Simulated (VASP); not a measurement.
Input of a VASP 6.6.1 run:

The input INCAR:

```
SYSTEM = CuI
PREC = Accurate
ENCUT = 520
EDIFF = 1E-7
ISMEAR = -1
SIGMA = 0.05
LREAL = .False.
LASPH = .True.
NELM = 80
ALGO = Normal
ISIF = 2
LWAVE = .False.
LCHARG = .False.
GGA = RP
NBANDS = 16
```

Contents of KPOINTS:

```
regular mesh
0
Gamma
  8 8 8
  0 0 0
```

File POSCAR:

```
CuI
1.0
    0.0000000000      3.0966247683      3.0966247683
    3.0966247683      0.0000000000      3.0966247683
    3.0966247683      3.0966247683      0.0000000000
I Cu
1 1
Direct
    0.0000000000      0.0000000000      0.0000000000
    0.7500000000      0.7500000000      0.7500000000
```

Potentials or basis: VASP PAW PBE potentials, release 64 (I, Cu).

Command:

```console
$ cat potpaw_PBE.64/I/POTCAR potpaw_PBE.64/Cu/POTCAR > POTCAR
$ mpirun -np 1 vasp_std > vasp.out
```

(1) Estimate the band gap on the k mesh.

(2) Estimate the pressure.

Answers

(1) 1.12 eV.

(2) 0.0 GPa.

Caveat: the PAW data sets were made with another functional, which shifts forces and pressure a little; spin-orbit coupling is left out, which moves the levels of the heavy elements.

Timing: the RPBE single point behind this (2 atoms in its input) needed 31 s on one MPI rank of Intel Xeon Platinum 8488C (Sapphire Rapids). The host was shared, so the time is rough.
